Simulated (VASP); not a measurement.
A run of VASP 6.6.1:

Contents of INCAR:

```
ALGO = Normal
EDIFF = 1E-8
ENCUT = 400
GGA = CA
GGA_COMPAT = False
ISIF = 2
ISMEAR = -1
LASPH = True
LCHARG = False
LEFG = True
LREAL = False
LWAVE = False
NBANDS = 18
NELM = 120
PREC = Accurate
SIGMA = 0.05
```

The input KPOINTS:

```
k-points
0
Gamma
  11 11 14
```

POSCAR

```
Si2W
1.0
   -1.6337300000      1.5943300000      3.9400000000
    1.5943300000     -1.6337300000      3.9400000000
    1.6176700000      1.6176700000     -3.9560600000
Si W
2 1
Direct
    0.3330000000      0.3330000000      0.0000000000
    0.6670000000      0.6670000000      0.0000000000
    0.0000000000      0.0000000000      0.0000000000
```

Potentials or basis: VASP PAW LDA potentials, release 64 (Si, W_sv).

Launch:

```bash
$ cat potpaw_LDA.64/Si/POTCAR potpaw_LDA.64/W_sv/POTCAR > POTCAR
$ mpirun -np 1 vasp_std > vasp.out
```

Hardware: 1 thread of Oxide Virtual Turin-like Processor, on a shared host.

Task: Estimate the wall time of this run.

Result: Run time: 3.6 min on 1 thread of Oxide Virtual Turin-like Processor, with other jobs on the host, peak memory 0.29 GiB. Counts: scf iterations 14, k points 468.
